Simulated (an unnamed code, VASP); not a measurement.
Two plane-wave programs on ZrSiRu4

```
Zr Si Ru
1.0
     3.75542    0.00000    0.00000
     0.00000    3.75542    0.00000
     0.00000    0.00000    5.31741
Zr Si Ru
1 1 4
Direct
  0.00000 0.00000 0.00000
  0.50000 0.50000 0.50000
  0.50000 0.00000 0.74581
  0.00000 0.50000 0.25419
  0.50000 0.00000 0.25419
  0.00000 0.50000 0.74581
```

Change from the starting cell: species swapped into the GdYH4 type (P4/mmm, No. 123).

Alike in both runs: task relaxation of cell and atoms; functional PBE; k mesh 4 × 4 × 4; occupations gaussian, width 0.1 eV; no spin polarisation.

|  | VASP | unnamed code |
| --- | --- | --- |
| version | VASP 6.6.1 | unnamed code |
| potentials or method | VASP PAW PBE potentials, release 64 (Zr_sv, Si, Ru_pv), cutoff 600 eV | scalar-relativistic, plane waves, PAW |
| valence electrons in the cell | 72 | 80 |

|  | VASP | unnamed code | unnamed code less VASP |
| --- | --- | --- | --- |
| gap on the k mesh at the Fermi level, each at its own relaxed structure (eV) | none | none | - |
| relaxed volume (Å³/atom) | 17.05 | 17.07 | +0.016 |
| relaxed cell length with the largest relative difference (Å) | 6.368 | 6.344 | -0.0233 |

A gap of «none» marks a metal or a gap that the smearing closes. VASP's potentials hold 72 valence electrons a cell and the unnamed code's 80, so a difference there can come from the potentials and not from the codes.

The k mesh is coarse, so the values compare programs but aren't converged. Noted on VASP's run: the volume moved by over 15 %.

Run times:

- unnamed code: 40 s of wall time on 1 thread of an Intel Xeon Platinum 8488C (Sapphire Rapids), started by `dft run input.yaml --threads 1 --pin off --max-ram 2560MiB --backend cpu --events-out ev --progress --plain --runs-dir out`.

Each run was timed once on a shared host, so it is rough. The unnamed code's time covers its whole relaxation, of 11 steps. The unnamed code was a development build. These times show the scale of the cost.
